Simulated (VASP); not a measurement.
A run of VASP 6.6.1 is set up as follows.

Contents of INCAR:

```
ALGO     = Normal         # electronic algorithm
EDIFF    = 1E-7           # SCF threshold, eV
EDIFFG   = -0.01          # ionic threshold
ENCUT    = 500            # plane-wave cutoff, eV
GGA      = PE             # functional
GGA_COMPAT= False        
IBRION   = 2              # ionic algorithm
ISIF     = 3              # what is computed and relaxed
ISMEAR   = 0              # smearing method
LASPH    = True           # aspherical terms in the spheres
LCHARG   = False          # write CHGCAR
LREAL    = False          # projectors in reciprocal space
LWAVE    = False          # write WAVECAR
NELM     = 120            # most SCF steps
NELMIN   = 4            
NSW      = 100            # ionic steps
PREC     = Accurate       # precision mode
SIGMA    = 0.1            # smearing width, eV
```

KPOINTS

```
k-points
0
Gamma
  10 10 10
```

File POSCAR:

```
KCd2P2
1.0
    0.0000000000      3.5708008511      5.5217908956
    3.0833174309      0.0000000000      5.5217908956
    3.0833174309      3.5708008511      0.0000000000
K Cd P
1 2 2
Direct
    0.0000000000      0.0000000000      0.0000000000
    0.3710927739      0.3710927739      0.6289072261
    0.6289072261      0.6289072261      0.3710927739
    0.7500000000      0.7500000000      0.7500000000
    0.2500000000      0.2500000000      0.2500000000
```

Potentials or basis: VASP PAW PBE potentials, release 64 (K_sv, Cd, P).

Run with:

```bash
$ cat potpaw_PBE.64/K_sv/POTCAR potpaw_PBE.64/Cd/POTCAR potpaw_PBE.64/P/POTCAR > POTCAR
$ mpirun -np 1 vasp_std > vasp.out
```

**Question.** Estimate the space group after relaxing (to 0.1 Å).

**Answer.** Fmmm (No. 69).

**Question.** Estimate the relaxed volume.

**Answer.** 24.90 Å³/atom.

**Question.** Predict the relaxed cell.

**Answer.** a = 6.376 Å, b = 6.164 Å, c = 4.895 Å, α = 69.33°, β = 64.76°, γ = 45.91°.

Final structure:
```xyz
5
Lattice="0.0000 3.6480 5.2297 3.2634 0.0000 5.2297 3.2634 3.6480 0.0000" Properties=species:S:1:pos:R:3 pbc="T T T"
K     0.0000    0.0000    0.0000
Cd    3.2635    3.6480    3.7606
Cd    3.2634    3.6480    6.6988
P     4.8952    5.4720    7.8445
P     1.6317    1.8240    2.6148
```

Time and hardware: the PBE cell relaxation behind this (5 atoms in its input) took 38 min of wall time on one MPI rank of AMD EPYC 9R45 (Zen 5). The host was shared with other jobs.
